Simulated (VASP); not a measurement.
Input of a VASP 6.6.1 run:

INCAR

```
SYSTEM = Zn3S2O
ALGO     = Normal         ! electronic algorithm
EDIFF    = 1E-7           ! SCF threshold, eV
ENCUT    = 520            ! plane-wave cutoff, eV
GGA      = PE             ! functional
ISIF     = 2              ! what is computed and relaxed
ISMEAR   = 0              ! smearing method
LASPH    = .TRUE.         ! aspherical terms in the spheres
LCHARG   = .TRUE.         ! write CHGCAR
LELF     = .TRUE.         ! ELF
LREAL    = .FALSE.        ! projectors in reciprocal space
LVHAR    = .TRUE.       
LWAVE    = .FALSE.        ! write WAVECAR
NBANDS   = 36             ! bands
NELM     = 60             ! most SCF steps
PREC     = Accurate       ! precision mode
SIGMA    = 0.02           ! smearing width, eV
```

The input KPOINTS:

```
k-points
0
G
  10 10 10
  0 0 0
```

POSCAR

```
Zn3S2O
1.0
   -1.8592485668      1.8592485668      7.6772436125
    1.8592485668     -1.8592485668      7.6772436125
    1.8592485668      1.8592485668     -7.6772436125
Zn S O
3 2 1
Direct
    0.6862730346      0.6862730346      0.0000000000
    0.3137269654      0.3137269654      0.0000000000
    0.0000000000      0.0000000000      0.0000000000
    0.4066612542      0.9066612542      0.5000000000
    0.0933387458      0.5933387458      0.5000000000
    0.7500000000      0.2500000000      0.5000000000
```

Potentials or basis: VASP PAW PBE potentials, release 64 (Zn, S, O).

Command:

```sh
$ cat potpaw_PBE.64/Zn/POTCAR potpaw_PBE.64/S/POTCAR potpaw_PBE.64/O/POTCAR > POTCAR
$ mpirun -np 1 vasp_std > vasp.out
```

Question: What does it give for the largest force?

Answer: 0.020 eV/Å.

Question: Predict the band gap on the k mesh.

Answer: 1.03 eV.

Question: Predict the pressure.

Answer: -2.1 GPa.

Forces in eV/Å, atoms in the order of the input:
```
Zn   0.000  0.000 -0.020
Zn   0.000  0.000  0.020
Zn   0.000  0.000  0.000
S    0.000  0.000  0.000
S    0.000  0.000  0.000
O    0.000  0.000  0.000
```

A k mesh can miss the band edges.

The PBE single point behind this (6 atoms in its input) needed 18 min of wall time on one MPI rank of Intel Xeon Platinum 8488C (Sapphire Rapids). The host was shared with other jobs, which can slow a run.
